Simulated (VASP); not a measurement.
Wanted: the native input for a VASP 6.6.1 run.

```
Task                   : electric field gradients
Functional             : PBE
Potentials or basis    : VASP PAW PBE potentials, release 64 (F)
Cutoff                 : 520 eV
k mesh                 : 16 × 16 × 16
Occupations            : fermi-dirac, width 0.05 eV
Spin                   : no spin polarisation
Dipole correction      : no
Further INCAR settings : ALGO = Normal; EDIFF = 1e-08; NBANDS = 10
```

The structure of F lies in POSCAR:

```
F
1.0
    0.0000000000      1.7398861719      1.7398861719
    1.7398861719      0.0000000000      1.7398861719
    1.7398861719      1.7398861719      0.0000000000
F
1
Direct
    0.0000000000      0.0000000000      0.0000000000
```

This cell differs from its parent crystal: volume scaled by 1.04.

One way to write it, as run:

INCAR

```
SYSTEM = F
PREC = Accurate ; ENCUT = 520
EDIFF = 1E-8 ; ISMEAR = -1
SIGMA = 0.05 ; LREAL = .FALSE.
LASPH = .TRUE. ; NELM = 80
ALGO = Normal ; ISIF = 2
LWAVE = .FALSE. ; LCHARG = .FALSE.
GGA = PE ; LEFG = .TRUE.
NBANDS = 10
```

KPOINTS

```
regular mesh
0
G
  16 16 16
  0 0 0
```

Potentials or basis: VASP PAW PBE potentials, release 64 (F).

Launch:

```console
$ cat potpaw_PBE.64/F/POTCAR > POTCAR
$ mpirun -np 1 vasp_std > vasp.out
```

It gave:

```yaml
Pressure: -2.4 GPa
```

Caveat: without QUAD_EFG the Cq values of the log hold for a quadrupole moment of 1 mb, not for the nuclei; an odd number of electrons without spin polarisation forces a metal; a magnetic or distorted state may lie lower.

Wall time 21 s on 1 thread of Intel Xeon 6975P-C, on a shared host, peak memory 0.12 GiB.
